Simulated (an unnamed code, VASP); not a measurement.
**One calculation of Ag, two programs**

File INCAR:

```
SYSTEM = Ag
ALGO     = Normal         ! electronic algorithm
EDIFF    = 1E-6           ! SCF threshold, eV
ENCUT    = 520            ! plane-wave cutoff, eV
ISIF     = 2              ! what is computed and relaxed
ISMEAR   = -1             ! smearing method
LASPH    = .TRUE.         ! aspherical terms in the spheres
LCHARG   = .TRUE.         ! write CHGCAR
LELF     = .TRUE.         ! ELF
LREAL    = .FALSE.        ! projectors in reciprocal space
LVHAR    = .TRUE.       
LWAVE    = .FALSE.        ! write WAVECAR
NBANDS   = 18             ! bands
NELM     = 80             ! most SCF steps
PREC     = Accurate       ! precision mode
SIGMA    = 0.1            ! smearing width, eV
```

Contents of KPOINTS:

```
k-points
0
G
  10 10 10
  0 0 0
```

File POSCAR:

```
Ag
1.0
    0.0000000000      3.0420615302      3.0420615302
    3.0420615302      0.0000000000      3.0420615302
    3.0420615302      3.0420615302      0.0000000000
Ag
2
Direct
    0.1250000000      0.1250000000      0.1250000000
    0.8750000000      0.8750000000      0.8750000000
```

Input for the unnamed code:

```yaml
crystal:
  lattice:
    - [0.0, 3.0420615302, 3.0420615302]
    - [3.0420615302, 0.0, 3.0420615302]
    - [3.0420615302, 3.0420615302, 0.0]
  atoms:
    - { symbol: Ag, position: [0.125, 0.125, 0.125] }
    - { symbol: Ag, position: [0.875, 0.875, 0.875] }
hamiltonian:
  xc: lda
  pseudopotentials:
    kind: paw
    paw:
      Ag: "pseudopotentials/Ag.paw"
basis:
  ecutwfc: 420
  fft_grid_basis: typed
kpoints:
  mp_grid: { grid: [10, 10, 10], shift: [0, 0, 0] }
magnetization:
  spin_polarized: false
scf:
  occupations: { method: fermi_dirac, width: 0.1 }
  lower_state_search: "off"
output:
  stress: true
```

Alike in both runs: task single point; functional LDA; k mesh 10 × 10 × 10; occupations fermi-dirac, width 0.1 eV; no spin polarisation.

|  | VASP | unnamed code |
| --- | --- | --- |
| version | VASP 6.6.1 | unnamed code |
| potentials or method | VASP PAW LDA potentials, release 64 (Ag), cutoff 520 eV | plane waves (420 eV) with PAW, scalar-relativistic |
| valence electrons in the cell | 22 | 38 |

|  | VASP | unnamed code | unnamed code less VASP |
| --- | --- | --- | --- |
| pressure (GPa) | -3.2 | -3.2 | -0.05 |

LDA's correlation is that of Perdew and Zunger in VASP and of Perdew and Wang (1992) in the unnamed code. VASP's potentials hold 22 valence electrons a cell and the unnamed code's 38, so a difference there can come from the potentials and not from the codes.
